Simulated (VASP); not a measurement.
# TaN: single point with r2SCAN

The system is TaN.

```
Ta N
1.0
     2.93800    0.00000    0.00000
    -1.46900    2.67796    0.00000
     0.00000    0.00000    2.88300
Ta N
1 1
Direct
  0.33333 0.66667 0.50000
  0.00000 0.00000 0.00000
```

This cell differs from its parent crystal: strain +0.0525 x Voigt [0, 1, 0, 0, 0, 0].

```
Program             : VASP 6.6.1
Task                : single point
Functional          : r2SCAN
Potentials or basis : VASP PAW PBE potentials, release 64 (Ta_sv_GW, N)
Cutoff              : 770 eV
k mesh              : 18 × 18 × 16
Occupations         : gaussian, width 0.15 eV
Spin                : no spin polarisation
```

```json
{"Pressure": "-15.6 GPa", "Largest force": "0.018 eV/Å", "Band gap on the k mesh": "zero (bands 9 and 10 overlap by 0.16 eV)"}
```

Forces in eV/Å, atoms in the order of the input:
```
Ta   0.000  0.018  0.000
N    0.000 -0.018  0.000
```

Stress tensor (GPa, compression positive):
```
 -9.32   0.00   0.00
  0.00 -31.29   0.00
  0.00   0.00  -6.27
```

Levels at points of the mesh, in eV from the Fermi level:
```csv
k point,band 5,band 6,band 7,band 8,band 9,band 10,band 11,band 12,band 13,band 14
"(0.00, 0.00, 0.00)",-18.35,-5.03,-4.39,-3.99,-2.85,1.92,3.42,4.01,4.07,4.22
"(0.50, 0.00, 0.00)",-16.27,-8.23,-4.89,-3.48,-3.25,3.11,3.56,5.09,5.38,7.66
"(0.00, 0.50, 0.00)",-16.43,-8.36,-4.87,-3.41,-3.13,3.49,3.74,4.96,5.53,7.53
"(0.00, 0.00, 0.50)",-15.93,-9.28,-3.99,-3.78,-0.44,0.58,2.64,3.08,3.64,8.40
"(0.50, 0.00, 0.50)",-16.44,-7.26,-6.16,-5.86,-0.26,4.10,4.97,6.08,7.00,10.52
"(0.00, 0.50, 0.50)",-16.50,-7.25,-6.09,-5.37,-0.75,4.21,4.93,5.77,6.96,9.77
```

Run time: 15 min on 1 thread of Intel(R) Xeon(R) 6975P-C (Granite Rapids), with other jobs on the host, peak memory 0.67 GiB.

Caveat: the cell differs from its parent crystal (strain +0.0525 x Voigt [0, 1, 0, 0, 0, 0]); the stress differs along the axes, from -31 to -6 GPa; the PAW data sets were made with another functional, which shifts forces and pressure a little; spin-orbit coupling is left out, which moves the levels of the heavy elements.
